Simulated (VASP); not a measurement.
# Cr (P6/mmm) in VASP: notebook

Cr is run at these levels: LDA; tasks: single point.

Everything below comes from runs of VASP 6.6.1. Logs are shortened: lines on timing, memory, paths and dates and some standing lists are left out, and cuts for length are marked.

**1. The cell of the first run**

Symmetry: P6/mmm, No. 191, hexagonal system. Conventional cell: a = 4.095 Å, b = 4.095 Å, c = 2.200 Å, α = 90.00°, β = 90.00°, γ = 120.00°. Cr (site symmetry 6/mmm) has 14 Cr at 2.20 to 2.61 Å within 2.9 Å. Cr (site symmetry -6m2) has 11 Cr at 2.20 to 2.61 Å within 2.9 Å.

This isn't the form of Cr at room conditions, which is bcc.

**2. Single point, LDA (10.65 Å³/atom)**

The input, INCAR:

```
SYSTEM = Cr
PREC     = Accurate       ! precision mode
ENCUT    = 700            ! plane-wave cutoff, eV
EDIFF    = 1E-6           ! SCF threshold, eV
ISMEAR   = -1             ! smearing method
SIGMA    = 0.1            ! smearing width, eV
LREAL    = .FALSE.        ! projectors in reciprocal space
LASPH    = .TRUE.         ! aspherical terms in the spheres
NELM     = 120            ! most SCF steps
ALGO     = Normal         ! electronic algorithm
ISIF     = 2              ! what is computed and relaxed
LWAVE    = .FALSE.        ! write WAVECAR
LCHARG   = .FALSE.        ! write CHGCAR
NBANDS   = 28             ! bands
GGA_COMPAT= .FALSE.
```

The input, KPOINTS:

```
regular mesh
0
G
  10 10 16
  0 0 0
```

The input, POSCAR:

```
Cr
1.0
    4.0953953101      0.0000000000      0.0000000000
   -2.0476976551      3.5467163771      0.0000000000
    0.0000000000      0.0000000000      2.1999008321
Cr
3
Direct
    1.0000000000      0.0000000000      0.0000000000
    0.3333333333      0.6666666667      0.5000000000
    0.6666666667      0.3333333333      0.5000000000
```

Potentials or basis: VASP PAW LDA potentials, release 64 (Cr_sv).

The run is started by

```console
$ cat potpaw_LDA.64/Cr_sv/POTCAR > POTCAR
$ mpirun -np 1 vasp_std > vasp.out
```

OUTCAR:

```text
SYSTEM = Cr
   PREC = Accurate
   ENCUT = 700
   EDIFF = 1E-6
   ISMEAR = -1
   LREAL = .FALSE.
   LASPH = .TRUE.
   NELM = 120
   ISIF = 2

 ion  position               nearest neighbor table
   1  0.000  0.000  0.000-   2 2.61   3 2.61   2 2.61   3 2.61   3 2.61   3 2.61   2 2.61   2 2.61
                             3 2.61   3 2.61   2 2.61   2 2.61
   2  0.333  0.667  0.500-   3 2.36   3 2.36   3 2.36   1 2.61   1 2.61   1 2.61   1 2.61   1 2.61
                             1 2.61
   3  0.667  0.333  0.500-   2 2.36   2 2.36   2 2.36   1 2.61   1 2.61   1 2.61   1 2.61   1 2.61
                             1 2.61

  LATTYP: Found a hexagonal cell.
 ALAT       =     4.0953953101
 C/A-ratio  =     0.5371644653

  Lattice vectors:

 A1 = (   4.0953953101,   0.0000000000,   0.0000000000)
 A2 = (  -2.0476976551,   3.5467163771,   0.0000000000)
 A3 = (   0.0000000000,   0.0000000000,   2.1999008321)

Analysis of symmetry for initial positions (statically):
=====================================================================
 Subroutine PRICEL returns:
 Original cell was already a primitive cell.

 Routine SETGRP: Setting up the symmetry group for a
 hexagonal supercell.

 Subroutine GETGRP returns: Found 24 space group operations
 (whereof 24 operations were pure point group operations)
 out of a pool of 24 trial point group operations.

The static configuration has the point symmetry D_6h.

Analysis of symmetry for dynamics (positions and initial velocities):
=====================================================================
 Subroutine PRICEL returns:
 Original cell was already a primitive cell.

 Routine SETGRP: Setting up the symmetry group for a
 hexagonal supercell.

 Subroutine GETGRP returns: Found 24 space group operations
 (whereof 24 operations were pure point group operations)
 out of a pool of 24 trial point group operations.

The dynamic configuration has the point symmetry D_6h.

 Subroutine INISYM returns: Found 24 space group operations
 (whereof 24 operations are pure point group operations),
 and found     1 'primitive' translations

----------------------------------------------------------------------------------------

                                     Primitive cell

  volume of cell :      31.9540

  direct lattice vectors                    reciprocal lattice vectors
     4.095395310  0.000000000  0.000000000     0.244176673  0.140975468  0.000000000
    -2.047697655  3.546716377  0.000000000     0.000000000  0.281950935  0.000000000
     0.000000000  0.000000000  2.199900832     0.000000000  0.000000000  0.454565945

  length of vectors
     4.095395310  4.095395310  2.199900832     0.281950935  0.281950935  0.454565945

  position of ions in fractional coordinates (direct lattice)
     0.000000000  0.000000000  0.000000000
     0.333333333  0.666666667  0.500000000
     0.666666667  0.333333333  0.500000000

  ion indices of the primitive-cell ions
   primitive index   ion index
                 1           1
                 2           2
                 3           3

----------------------------------------------------------------------------------------

 KPOINTS: regular mesh

Automatic generation of k-mesh.
 Grid dimensions read from file:
 generate k-points for:   10   10   16

 Generating k-lattice:

  Cartesian coordinates                     Fractional coordinates (reciprocal lattice)
     0.024417667  0.014097547  0.000000000     0.100000000 -0.000000000  0.000000000
     0.000000000  0.028195094  0.000000000     0.000000000  0.100000000  0.000000000
     0.000000000  0.000000000  0.028410372     0.000000000  0.000000000  0.062500000

  Length of vectors
     0.028195094  0.028195094  0.028410372

  Shift w.r.t. Gamma in fractional coordinates (k-lattice)
     0.000000000  0.000000000  0.000000000

 Subroutine IBZKPT returns following result:
 ===========================================

 Found    126 irreducible k-points:

 Following reciprocal coordinates:
            Coordinates               Weight
  0.000000  0.000000  0.000000      1.000000
  0.100000  0.000000  0.000000      6.000000
  0.200000  0.000000  0.000000      6.000000
  0.300000  0.000000  0.000000      6.000000
  0.400000  0.000000  0.000000      6.000000
  0.500000  0.000000  0.000000      3.000000
[... 16 lines left out ...]
  0.300000  0.100000  0.062500     24.000000
  0.400000  0.100000  0.062500     24.000000
 [... further k-points ...]
   k-points           NKPTS =    126   k-points in BZ     NKDIM =    126   number of bands    NBANDS=     28
   number of dos      NEDOS =    301   number of ions     NIONS =      3
   total plane-waves  NPLWV =  25920
   dimension x,y,z NGX =    36 NGY =   36 NGZ =   20
   dimension x,y,z NGXF=    72 NGYF=   72 NGZF=   40
   ions per type =               3
   NGX,Y,Z   is equivalent  to a cutoff of  14.61, 14.61, 15.11 a.u.
   NGXF,Y,Z  is equivalent  to a cutoff of  29.23, 29.23, 30.23 a.u.
 SYSTEM =  Cr
   PREC   = accura    normal or accurate (medium, high low for compatibility)
   ISTART =      0    job   : 0-new  1-cont  2-samecut
   ICHARG =      2    charge: 1-file 2-atom 10-const
   ISPIN  =      1    spin polarized calculation?
   LNONCOLLINEAR =      F non collinear calculations
   LSORBIT =      F    spin-orbit coupling
   LASPH  =      T    aspherical Exc in radial PAW
   ENCUT  =  700.0 eV  51.45 Ry    7.17 a.u.   8.83  8.83  4.75*2*pi/ulx,y,z
   NELM   =    120;   NELMIN=  2; NELMDL= -5     # of ELM steps
   EDIFF  = 0.1E-05   stopping-criterion for ELM
   LREAL  =      F    real-space projection
   EDIFFG = 0.1E-04   stopping-criterion for IOM
   NSW    =      0    number of steps for IOM
   IBRION =     -1    ionic relax: 0-MD 1-quasi-New 2-CG
   NFREE  =      0    steps in history (QN), initial steepest desc. (CG)
   ISIF   =      2    stress and relaxation
   ISYM   =      2    0-nonsym 1-usesym 2-fastsym
   POTIM  = 0.5000    time-step for ionic-motion
   TEBEG  =    0.0;   TEEND  =   0.0 temperature during run
   PSTRESS=    0.0 pullay stress
   NELECT =      42.0000    total number of electrons
   NUPDOWN=      -1.0000    fix difference up-down
   EMIN   =  10.00;   EMAX   =-10.00  energy-range for DOS
   EFERMI =   0.00;   METHOD = LEGACY
   ISMEAR =    -1;   SIGMA  =   0.10  broadening in eV -4-tet -1-fermi 0-gaus
   EFERMI_NEDOS =   21; number of points for ismear=-14 and -15
   IALGO  =     38    algorithm
   IMIX   =      4    mixing-type and parameters
     AMIX     =   0.40;   BMIX     =  1.00
     AMIX_MAG =   1.60;   BMIX_MAG =  1.00
  volume/ion in A,a.u.               =      10.65        71.88
  Fermi-wavevector in a.u.,A,eV,Ry     =   1.793286  3.388818 43.754612  3.215873
  Thomas-Fermi vector in A             =   2.855477
   LORBIT       =      0    0 simple, 1 ext, 2 COOP (PROOUT), +10 PAW based schemes
   GGA     = CA    functional components
   LHFCALC =     F    Hartree Fock is set to
   AEXX    =    0.0000 exact exchange contribution
   IVDW    =     0    specifies the selected vdW correction
   LEPSILON=     F    determine dielectric tensor
   LRPA    =     F    only Hartree local field effects (RPA)
 non-spin polarized calculation
  energy-cutoff  :      700.00
  volume of cell :       31.95
 maximum number of plane-waves:      1372
 NGX is ok and might be reduce to    36

 number of electron      41.9999980 magnetization

 Free energy of the ion-electron system (eV)
  ---------------------------------------------------
  ext. energy  EPLUGINS =         0.00000000
  ---------------------------------------------------
  free energy    TOTEN  =       -31.03427665 eV

  energy without entropy =      -30.89719034  energy(sigma->0) =      -30.96573350

 E-fermi :  14.9831     XC(G=0): -14.5193

 val. band max:       14.9811155412   @ k =   0.1000   0.0000   0.3750
 cond. band min:      14.9845477197   @ k =   0.1000   0.1000   0.1875
 fundamental gap:      0.0034321784
 Fermi energy:        14.9830848895

 k-point     1 :       0.0000    0.0000    0.0000
  band No.  band energies     occupation
      1     -55.9938      2.00000
      2     -55.7781      2.00000
      3     -55.6471      2.00000
      4     -27.8398      2.00000
      5     -27.8398      2.00000
      6     -27.7820      2.00000
[... 20 lines left out ...]
     27      18.0249      0.00000
     28      18.0249      0.00000

 k-point     2 :       0.1000    0.0000    0.0000
  band No.  band energies     occupation
      1     -55.9870      2.00000
      2     -55.7801      2.00000
      3     -55.6522      2.00000
      4     -27.9200      2.00000
      5     -27.9031      2.00000
      6     -27.6955      2.00000
[... 20 lines left out ...]
     27      17.9407      0.00000
     28      18.0102      0.00000

 k-point     3 :       0.2000    0.0000    0.0000
  band No.  band energies     occupation
      1     -55.9678      2.00000
      2     -55.7854      2.00000
      3     -55.6668      2.00000
      4     -28.0095      2.00000
      5     -27.9378      2.00000
      6     -27.5875      2.00000
[... 20 lines left out ...]
     27      17.7090      0.00000
     28      17.9652      0.00000

 k-point     4 :       0.3000    0.0000    0.0000
  band No.  band energies     occupation
      1     -55.9406      2.00000
      2     -55.7925      2.00000
      3     -55.6877      2.00000
      4     -28.0794      2.00000
      5     -27.9128      2.00000
      6     -27.4892      2.00000
[... 578 lines left out ...]
     27      17.3511      0.00000
     28      17.7987      0.00000

 k-point    23 :       0.3000    0.1000    0.0625
  band No.  band energies     occupation
      1     -55.9111      2.00000
      2     -55.7842      2.00000
      3     -55.6913      2.00000
      4     -28.0693      2.00000
      5     -27.8909      2.00000
      6     -27.5095      2.00000
[... 20 lines left out ...]
     27      17.3936      0.00000
     28      17.6996      0.00000

 k-point    24 :       0.4000    0.1000    0.0625
  band No.  band energies     occupation
      1     -55.8913      2.00000
      2     -55.7870      2.00000
      3     -55.7087      2.00000
      4     -28.0963      2.00000
      5     -27.7831      2.00000
      6     -27.6407      2.00000
[... 20 lines left out ...]
     27      17.5566      0.00000
     28      17.6605      0.00000

 [... further k-points ...]
[... 5 lines left out ...]
  --------------------------------------------------------------------------------------
  -------------------------------------------------------------------------------------
  Total        2.2380951      2.2380951      2.6436575     -0.0000000      0.0000000      0.0000000
  in kB      112.2183127    112.2183127    132.5532482     -0.0000000      0.0000000      0.0000000
  external PRESSURE =     118.9966245 kB  Pullay stress =       0.0000000 kB

 VOLUME and BASIS-vectors are now :
 -----------------------------------------------------------------------------
  energy-cutoff  :      700.00
  volume of cell :       31.95
      direct lattice vectors                 reciprocal lattice vectors
     4.095395310  0.000000000  0.000000000     0.244176673  0.140975468  0.000000000
    -2.047697655  3.546716377  0.000000000     0.000000000  0.281950935  0.000000000
     0.000000000  0.000000000  2.199900832     0.000000000  0.000000000  0.454565945

 POSITION                                       TOTAL-FORCE (eV/Angst)
 -----------------------------------------------------------------------------------
      0.00000      0.00000      0.00000         0.000000      0.000000      0.000000
     -0.00000      2.36448      1.09995        -0.000000      0.000000     -0.000000
      2.04770      1.18224      1.09995         0.000000     -0.000000      0.000000
 -----------------------------------------------------------------------------------
    total drift:                                0.000000      0.000000     -0.000000

  FREE ENERGIE OF THE ION-ELECTRON SYSTEM (eV)
  ---------------------------------------------------
  free  energy   TOTEN  =       -31.0342766540 eV

  energy  without entropy=      -30.8971903397  energy(sigma->0) =      -30.96573350
```

Run time: 2.3 min. Hardware: 1 thread of Intel Xeon Platinum 8259CL at 2.50GHz (Skylake/Cascade Lake), shared host; peak memory 0.24 GiB.

Results:

```
Free energy            : -31.0343 eV
Pressure               : 11.9 GPa
Band gap on the k mesh : zero (bands 21 and 22 overlap by 1.11 eV)
```

Stress tensor (GPa, compression positive):
```
11.22  0.00  0.00
 0.00 11.22  0.00
 0.00  0.00 13.26
```

Caveat: the cell stands under pressure; the run has no spin polarisation.

(Continued in part 2 of 2.)
